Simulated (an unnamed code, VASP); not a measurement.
**One calculation of GaSb3, two programs**

```
CELL_PARAMETERS angstrom
-0.09653 3.62200 4.02042
3.52547 0.00000 3.92389
3.62200 3.62200 -0.09653
ATOMIC_POSITIONS crystal
Ga 0.00000 0.00000 0.00000
Sb 0.25000 0.25000 0.25000
Sb 0.75000 0.75000 0.75000
Sb 0.50000 0.50000 0.50000
```

Change from the starting cell: engineering shear strain xz -0.0533, normal strain along z +0.1100.

Alike in both runs: task single point; functional LDA; k mesh 10 × 10 × 10; occupations gaussian, width 0.15 eV; no spin polarisation.

|  | VASP | unnamed code |
| --- | --- | --- |
| version | VASP 6.6.1 | unnamed code |
| potentials or method | VASP PAW LDA potentials, release 64 (Ga_d, Sb) | scalar-relativistic, plane waves, PAW |
| plane-wave cutoff (eV) | 520 | 420 |
| valence electrons in the cell | 28 | 58 |

|  | VASP | unnamed code | unnamed code less VASP |
| --- | --- | --- | --- |
| gap on the k mesh at the Fermi level (eV) | none | none | - |
| pressure (GPa) | -4.7 | -4.7 | -0.03 |
| traceless stress, the component that is largest in VASP (GPa) | -0.56 | -0.54 | +0.027 |
| rms of the force components (eV/Å) | 0.035 | 0.035 | -0.0006 |

The unnamed code warns that its potentials were made for another functional, while VASP's fit it. LDA's correlation is that of Perdew and Zunger in VASP and of Perdew and Wang (1992) in the unnamed code. Atom by atom the forces differ by 0.001 eV/Å (rms over components). A gap of «none» marks a metal or a gap that the smearing closes. VASP's potentials hold 28 valence electrons a cell and the unnamed code's 58, so a difference there can come from the potentials and not from the codes.

Neither program's run includes spin-orbit coupling.

Run times:

- unnamed code: 54 s of wall time on 2 threads of an Arm Neoverse N1, started by `dft run input.yaml --threads 2 --pin off --max-ram 4096MiB --backend cpu --events-out ev --progress --plain --runs-dir out`.

Each run was timed once on a shared host, so it is rough. A run may also have computed things that aren't shown. The unnamed code was a development build. These times show the scale of the cost.
